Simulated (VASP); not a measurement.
Wanted: the native input for a VASP 6.6.1 run.

| Item | Value |
| --- | --- |
| Task | single point |
| Functional | PBE |
| Potentials or basis | VASP PAW PBE potentials, release 64 (Zr_sv, In_d, As) |
| Cutoff | 500 eV |
| k mesh | 6 × 6 × 2 |
| Occupations | gaussian, width 0.2 eV |
| Spin | no spin polarisation |
| Dipole correction | no |
| Second try | not_converged |
| Further INCAR settings | ALGO = All; EDIFF = 1e-06; NBANDS = 48 |

The structure of Zr4InAs3 lies in POSCAR:

```
Zr4InAs3
1.0
    3.7313475939      0.0000000000      0.0000000000
   -1.8656737969      3.2314418066      0.0000000000
    0.0000000000      0.0000000000     14.5840782782
Zr In As
4 1 3
Direct
    0.0000000000      0.0000000000      0.1530998074
    0.0000000000      0.0000000000      0.6168019472
    1.0000000000      0.0000000000      0.3831980528
    0.0000000000      0.0000000000      0.8469001926
    0.6666666667      0.3333333333      0.0000000000
    0.6666666667      0.3333333333      0.5000000000
    0.3333333333      0.6666666667      0.2654241747
    0.3333333333      0.6666666667      0.7345758253
```

These files were run (other wordings do the same):

INCAR

```
PREC = Accurate
ENCUT = 500
EDIFF = 1E-6
ISMEAR = 0
SIGMA = 0.2
LREAL = False
LASPH = True
NELM = 300
ALGO = All
ISIF = 2
LWAVE = False
LCHARG = False
GGA = PE
NBANDS = 48
GGA_COMPAT = False
ISEARCH = 1
KPAR = 4
```

KPOINTS

```
regular mesh
0
Gamma
  6 6 2
```

Potentials or basis: VASP PAW PBE potentials, release 64 (Zr_sv, In_d, As).

Command:

```sh
$ cat potpaw_PBE.64/Zr_sv/POTCAR potpaw_PBE.64/In_d/POTCAR potpaw_PBE.64/As/POTCAR > POTCAR
$ mpirun -np 4 vasp_std > vasp.out
```

It gave:

```json
{
  "Pressure": "0.2 GPa",
  "Largest force": "0.048 eV/Å",
  "Band gap on the k mesh": "zero (bands 38 and 39 overlap by 0.46 eV)"
}
```

Caveat: spin-orbit coupling is left out, which moves the levels of the heavy elements.

It took 2.6 min on 4 MPI ranks on Intel(R) Xeon(R) Platinum 8259CL CPU @ 2.50GHz (Skylake/Cascade Lake), on a shared host, peak memory 0.41 GiB a rank.
